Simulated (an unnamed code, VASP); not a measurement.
# Cu in VASP and in the unnamed code

File INCAR:

```
  PREC = Accurate
  ENCUT = 520
  EDIFF = 1E-6
  ISMEAR = 0
  SIGMA = 0.15
  LREAL = False
  LASPH = True
  NELM = 100
  ALGO = Normal
  ISIF = 2
  LWAVE = False
  LCHARG = True
  GGA = PS
  LELF = True
  LVHAR = True
  NBANDS = 12
```

Contents of KPOINTS:

```
Automatic mesh
0
Gamma
  24 24 24
```

The input POSCAR:

```
Cu
1.0
    0.0000000000      1.7932892058      1.6179055215
    1.7932892058      0.0000000000      1.6179055215
    1.7932892058      1.7932892058      0.0000000000
Cu
1
Direct
    0.0000000000      0.0000000000      0.0000000000
```

Input for the unnamed code:

```yaml
crystal:
  lattice:
    - [0.0, 1.7932892058, 1.6179055215]
    - [1.7932892058, 0.0, 1.6179055215]
    - [1.7932892058, 1.7932892058, 0.0]
  atoms:
    - { symbol: Cu, position: [0.0, 0.0, 0.0] }
basis:
  ecutwfc: 520.0
kpoints:
  mp_grid: { grid: [24, 24, 24] }
hamiltonian:
  xc: pbesol
  pseudopotentials: { kind: paw, paw: { folder: soft_1 } }
scf:
  occupations: { method: gaussian, width: 0.15 }
output:
  forces: true
  stress: true
  eigenvalues: true
```

Alike in both runs: task single point; functional PBEsol; k mesh 24 × 24 × 24; occupations gaussian, width 0.15 eV; no spin polarisation.

|  | VASP | unnamed code |
| --- | --- | --- |
| version | VASP 6.6.1 | unnamed code |
| potentials or method | VASP PAW PBE potentials, release 64 (Cu) | scalar-relativistic, plane waves, PAW |
| plane-wave cutoff (eV) | 520 | 520 |
| valence electrons in the cell | 11 | 19 |

The unnamed code gave:

* gap on the k mesh at the Fermi level (eV): none
* pressure (GPa): 17.6
* traceless stress, the component that is largest in VASP (GPa): 3.24

Q: What did VASP give for the same quantities?

A: gap on the k mesh at the Fermi level (eV): none; pressure (GPa): 18.4; traceless stress, the component that is largest in VASP (GPa): 3.20.

VASP's potentials were made for PBE, not for PBEsol, and the unnamed code warns of the same on its side. A gap of «none» marks a metal or a gap that the smearing closes. VASP's potentials hold 11 valence electrons a cell and the unnamed code's 19, so a difference there can come from the potentials and not from the codes.

Cost of the runs:

|  | VASP | unnamed code |
| --- | --- | --- |
| wall time | not given | 24 s |
| run on | 1 core | 1 thread |
| processor | Intel Xeon 8259CL | Arm Neoverse N1 |
| launch command | `mpirun -np 1 vasp_std > vasp.out` | `dft run input.yaml --threads 1 --pin off --max-ram 2048MiB --backend cpu --events-out ev --progress --plain --runs-dir out` |

Each time is that of a single run on a host shared with other jobs, which can slow it. A run may also have computed things that aren't shown. The unnamed code was a development build. These times show the scale of the cost.
